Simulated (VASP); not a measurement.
# InBiO2 (C2/m) in VASP: single point with PBE

Aim: the single point of InBiO2 with PBE.

Program: VASP 6.6.1. These are calculated values, not measurements. Logs are shortened: lines on timing, memory, paths and dates and some standing lists are left out, and cuts for length are marked.

## Step 1: The cell of the first run

The typed cell holds 4 atoms: a = 3.391 Å, b = 3.391 Å, c = 7.251 Å, α = 103.53°, β = 103.53°, γ = 59.98°.

## Step 2: Single point, PBE

INCAR reads:

```
ALGO = Normal
EDIFF = 1E-6
ENCUT = 600
GGA = PE
GGA_COMPAT = False
ISIF = 2
ISMEAR = 0
LASPH = True
LCHARG = False
LREAL = False
LWAVE = False
NBANDS = 28
NELM = 120
PREC = Accurate
SIGMA = 0.1
```

KPOINTS reads:

```
k-points
0
Gamma
  12 12 6
```

POSCAR reads:

```
InBiO2
1.0
    2.9368354092     -1.6948725326      0.0082301606
    2.9368354092      1.6948725326      0.0082301606
   -1.9786682614      0.0000000000      6.9756988067
In Bi O
1 1 2
Direct
    0.5000000000      0.5000000000      0.5000000000
    0.0000000000      0.0000000000      0.0000000000
    0.1144711361      0.1144711361      0.3434341071
    0.8855288639      0.8855288639      0.6565658929
```

Potentials or basis: VASP PAW PBE potentials, release 64 (In_d, Bi_d, O).

On the command line:

```sh
cat potpaw_PBE.64/In_d/POTCAR potpaw_PBE.64/Bi_d/POTCAR potpaw_PBE.64/O/POTCAR > POTCAR
mpirun -np 1 vasp_std > vasp.out
```

OUTCAR:

```text
EDIFF = 1E-6
   ENCUT = 600
   GGA = PE
   ISIF = 2
   ISMEAR = 0
   LASPH = True
   LREAL = False
   NELM = 120
   PREC = Accurate

 ion  position               nearest neighbor table
   1  0.500  0.500  0.500-   3 2.24   3 2.24   4 2.24   4 2.24   3 2.24   4 2.24
   2  0.000  0.000  0.000-   3 2.40   4 2.40
   3  0.114  0.114  0.343-   1 2.24   1 2.24   1 2.24   2 2.40
   4  0.886  0.886  0.657-   1 2.24   1 2.24   1 2.24   2 2.40

  LATTYP: Found a base centered monoclinic cell.
 ALAT       =     5.8736938825
 B/A-ratio  =     0.5771061845
 C/A-ratio  =     1.2344696156
 COS(beta)  =    -0.2701889207

  Lattice vectors:

 A1 = (   2.9368354092,  -1.6948725326,   0.0082301606)
 A2 = (   2.9368354092,   1.6948725326,   0.0082301606)
 A3 = (  -1.9786682614,   0.0000000000,   6.9756988067)

Analysis of symmetry for initial positions (statically):
=====================================================================
 Subroutine PRICEL returns:
 Original cell was already a primitive cell.

 Routine SETGRP: Setting up the symmetry group for a
 base centered monoclinic supercell.

 Subroutine GETGRP returns: Found  4 space group operations
 (whereof  4 operations were pure point group operations)
 out of a pool of  4 trial point group operations.

The static configuration has the point symmetry C_2h.

Analysis of symmetry for dynamics (positions and initial velocities):
=====================================================================
 Subroutine PRICEL returns:
 Original cell was already a primitive cell.

 Routine SETGRP: Setting up the symmetry group for a
 base centered monoclinic supercell.

 Subroutine GETGRP returns: Found  4 space group operations
 (whereof  4 operations were pure point group operations)
 out of a pool of  4 trial point group operations.

The dynamic configuration has the point symmetry C_2h.

 Subroutine INISYM returns: Found  4 space group operations
 (whereof  4 operations are pure point group operations),
 and found     1 'primitive' translations

----------------------------------------------------------------------------------------

                                     Primitive cell

  volume of cell :      69.4991

  direct lattice vectors                    reciprocal lattice vectors
     2.936835409 -1.694872533  0.008230161     0.170116059 -0.295007436  0.048253695
     2.936835409  1.694872533  0.008230161     0.170116059  0.295007436  0.048253695
    -1.978668261  0.000000000  6.975698807    -0.000401417  0.000000000  0.143240951

  length of vectors
     3.390820381  3.390820381  7.250896629     0.343943716  0.343943716  0.143241513

  position of ions in fractional coordinates (direct lattice)
     0.500000000  0.500000000  0.500000000
     0.000000000  0.000000000  0.000000000
     0.114471136  0.114471136  0.343434107
     0.885528864  0.885528864  0.656565893

  ion indices of the primitive-cell ions
   primitive index   ion index
                 1           1
                 2           2
                 3           3
                 4           4

----------------------------------------------------------------------------------------

 KPOINTS: k-points

Automatic generation of k-mesh.
 Grid dimensions read from file:
 generate k-points for:   12   12    6

 Generating k-lattice:

  Cartesian coordinates                     Fractional coordinates (reciprocal lattice)
     0.014176338 -0.024583953  0.004021141     0.083333333  0.000000000 -0.000000000
     0.014176338  0.024583953  0.004021141     0.000000000  0.083333333 -0.000000000
    -0.000066903  0.000000000  0.023873492     0.000000000  0.000000000  0.166666667

  Length of vectors
     0.028661976  0.028661976  0.023873586

  Shift w.r.t. Gamma in fractional coordinates (k-lattice)
     0.000000000  0.000000000  0.000000000

 Subroutine IBZKPT returns following result:
 ===========================================

 Found    242 irreducible k-points:

 Following reciprocal coordinates:
            Coordinates               Weight
  0.000000  0.000000  0.000000      1.000000
  0.083333  0.000000 -0.000000      4.000000
  0.166667  0.000000 -0.000000      4.000000
  0.250000 -0.000000  0.000000      4.000000
  0.333333  0.000000 -0.000000      4.000000
  0.416667  0.000000  0.000000      4.000000
[... 16 lines left out ...]
  0.500000  0.166667 -0.000000      4.000000
 -0.416667  0.166667  0.000000      4.000000
 [... further k-points ...]
   k-points           NKPTS =    242   k-points in BZ     NKDIM =    242   number of bands    NBANDS=     28
   number of dos      NEDOS =    301   number of ions     NIONS =      4
   total plane-waves  NPLWV =  47040
   dimension x,y,z NGX =    28 NGY =   28 NGZ =   60
   dimension x,y,z NGXF=    56 NGYF=   56 NGZF=  120
   ions per type =               1   1   2
   NGX,Y,Z   is equivalent  to a cutoff of  13.73, 13.73, 13.76 a.u.
   NGXF,Y,Z  is equivalent  to a cutoff of  27.46, 27.46, 27.51 a.u.
 SYSTEM =  unknown system
   PREC   = accura    normal or accurate (medium, high low for compatibility)
   ISTART =      0    job   : 0-new  1-cont  2-samecut
   ICHARG =      2    charge: 1-file 2-atom 10-const
   ISPIN  =      1    spin polarized calculation?
   LNONCOLLINEAR =      F non collinear calculations
   LSORBIT =      F    spin-orbit coupling
   LASPH  =      T    aspherical Exc in radial PAW
   ENCUT  =  600.0 eV  44.10 Ry    6.64 a.u.   6.77  6.77 14.48*2*pi/ulx,y,z
   NELM   =    120;   NELMIN=  2; NELMDL= -5     # of ELM steps
   EDIFF  = 0.1E-05   stopping-criterion for ELM
   LREAL  =      F    real-space projection
   EDIFFG = 0.1E-04   stopping-criterion for IOM
   NSW    =      0    number of steps for IOM
   IBRION =     -1    ionic relax: 0-MD 1-quasi-New 2-CG
   NFREE  =      0    steps in history (QN), initial steepest desc. (CG)
   ISIF   =      2    stress and relaxation
   ISYM   =      2    0-nonsym 1-usesym 2-fastsym
   POTIM  = 0.5000    time-step for ionic-motion
   TEBEG  =    0.0;   TEEND  =   0.0 temperature during run
   PSTRESS=    0.0 pullay stress
   NELECT =      40.0000    total number of electrons
   NUPDOWN=      -1.0000    fix difference up-down
   EMIN   =  10.00;   EMAX   =-10.00  energy-range for DOS
   EFERMI =   0.00;   METHOD = LEGACY
   ISMEAR =     0;   SIGMA  =   0.10  broadening in eV -4-tet -1-fermi 0-gaus
   EFERMI_NEDOS =   21; number of points for ismear=-14 and -15
   IALGO  =     38    algorithm
   IMIX   =      4    mixing-type and parameters
     AMIX     =   0.40;   BMIX     =  1.00
     AMIX_MAG =   1.60;   BMIX_MAG =  1.00
  volume/ion in A,a.u.               =      17.37       117.25
  Fermi-wavevector in a.u.,A,eV,Ry     =   1.361763  2.573360 25.230640  1.854400
  Thomas-Fermi vector in A             =   2.488311
   LORBIT       =      0    0 simple, 1 ext, 2 COOP (PROOUT), +10 PAW based schemes
   GGA     = PE    functional components
   LHFCALC =     F    Hartree Fock is set to
   AEXX    =    0.0000 exact exchange contribution
   IVDW    =     0    specifies the selected vdW correction
   LEPSILON=     F    determine dielectric tensor
   LRPA    =     F    only Hartree local field effects (RPA)
 non-spin polarized calculation
 Gauss-broadening in eV      SIGMA  =   0.10
  energy-cutoff  :      600.00
  volume of cell :       69.50
 maximum number of plane-waves:      2341
   NGX = 13   NGY = 13   NGZ = 29

 number of electron      39.9999998 magnetization

 Free energy of the ion-electron system (eV)
  ---------------------------------------------------
  ext. energy  EPLUGINS =         0.00000000
  ---------------------------------------------------
  free energy    TOTEN  =       -21.17428063 eV

  energy without entropy =      -21.17098279  energy(sigma->0) =      -21.17263171

 E-fermi :   7.3391     XC(G=0): -10.4941

 val. band max:        7.3255963795   @ k =  -0.4167   0.4167   0.1667
 cond. band min:       7.3428556870   @ k =  -0.1667   0.4167   0.3333
 fundamental gap:      0.0172593074
 Fermi energy:         7.3391350513

 k-point     1 :       0.0000    0.0000    0.0000
  band No.  band energies     occupation
      1     -16.0434      2.00000
      2     -15.9548      2.00000
      3     -15.9543      2.00000
      4     -15.8665      2.00000
      5     -15.8665      2.00000
      6     -11.9672      2.00000
[... 20 lines left out ...]
     27      17.0676      0.00000
     28      17.1113      0.00000

 k-point     2 :       0.0833    0.0000   -0.0000
  band No.  band energies     occupation
      1     -16.0361      2.00000
      2     -15.9556      2.00000
      3     -15.9420      2.00000
      4     -15.8725      2.00000
      5     -15.8680      2.00000
      6     -11.9233      2.00000
[... 20 lines left out ...]
     27      17.0415      0.00000
     28      17.1713      0.00000

 k-point     3 :       0.1667    0.0000   -0.0000
  band No.  band energies     occupation
      1     -16.0215      2.00000
      2     -15.9540      2.00000
      3     -15.9075      2.00000
      4     -15.8888      2.00000
      5     -15.8718      2.00000
      6     -11.8023      2.00000
[... 20 lines left out ...]
     27      17.4441      0.00000
     28      17.8942      0.00000

 k-point     4 :       0.2500   -0.0000    0.0000
  band No.  band energies     occupation
      1     -16.0179      2.00000
      2     -15.9358      2.00000
      3     -15.9109      2.00000
      4     -15.8772      2.00000
      5     -15.8598      2.00000
      6     -11.6401      2.00000
[... 578 lines left out ...]
     27      16.3920      0.00000
     28      17.1096      0.00000

 k-point    23 :       0.5000    0.1667   -0.0000
  band No.  band energies     occupation
      1     -15.9857      2.00000
      2     -15.9433      2.00000
      3     -15.8991      2.00000
      4     -15.8952      2.00000
      5     -15.7957      2.00000
      6     -11.4399      2.00000
[... 20 lines left out ...]
     27      16.0658      0.00000
     28      16.9323      0.00000

 k-point    24 :      -0.4167    0.1667    0.0000
  band No.  band energies     occupation
      1     -15.9882      2.00000
      2     -15.9472      2.00000
      3     -15.9016      2.00000
      4     -15.8792      2.00000
      5     -15.7935      2.00000
      6     -11.4499      2.00000
[... 20 lines left out ...]
     27      16.0247      0.00000
     28      16.9170      0.00000

 [... further k-points ...]
[... 5 lines left out ...]
  --------------------------------------------------------------------------------------
  -------------------------------------------------------------------------------------
  Total        0.0170207      0.0348605      0.0225920      0.0000000      0.0000000      0.0001071
  in kB        0.3923817      0.8036454      0.5208170      0.0000000      0.0000000      0.0024690
  external PRESSURE =       0.5722814 kB  Pullay stress =       0.0000000 kB

 VOLUME and BASIS-vectors are now :
 -----------------------------------------------------------------------------
  energy-cutoff  :      600.00
  volume of cell :       69.50
      direct lattice vectors                 reciprocal lattice vectors
     2.936835409 -1.694872533  0.008230161     0.170116059 -0.295007436  0.048253695
     2.936835409  1.694872533  0.008230161     0.170116059  0.295007436  0.048253695
    -1.978668261  0.000000000  6.975698807    -0.000401417  0.000000000  0.143240951

 POSITION                                       TOTAL-FORCE (eV/Angst)
 -----------------------------------------------------------------------------------
      1.94750      0.00000      3.49608         0.000000      0.000000     -0.000000
      0.00000      0.00000      0.00000        -0.000000     -0.000000     -0.000000
     -0.00718      0.00000      2.39758         0.000335     -0.000000     -0.023647
      3.90218      0.00000      4.59458        -0.000335     -0.000000      0.023647
 -----------------------------------------------------------------------------------
    total drift:                                0.000000      0.000000      0.000000

  FREE ENERGIE OF THE ION-ELECTRON SYSTEM (eV)
  ---------------------------------------------------
  free  energy   TOTEN  =       -21.1742806343 eV

  energy  without entropy=      -21.1709827910  energy(sigma->0) =      -21.17263171
```

Run time: 12 min. Hardware: 1 thread of Intel Xeon 8259CL, shared host; peak memory 0.64 GiB.

Results:

```yaml
Free_energy: -21.1743 eV
Pressure: 0.1 GPa
Largest_force: 0.024 eV/Å
Band_gap_on_the_k_mesh: zero (bands 20 and 21 overlap by 3.43 eV)
```

Forces in eV/Å, atoms in the order of the input:
```
In   0.000  0.000  0.000
Bi   0.000  0.000  0.000
O    0.000  0.000 -0.024
O    0.000  0.000  0.024
```

Caveat: spin-orbit coupling is left out, which moves the levels of the heavy elements.
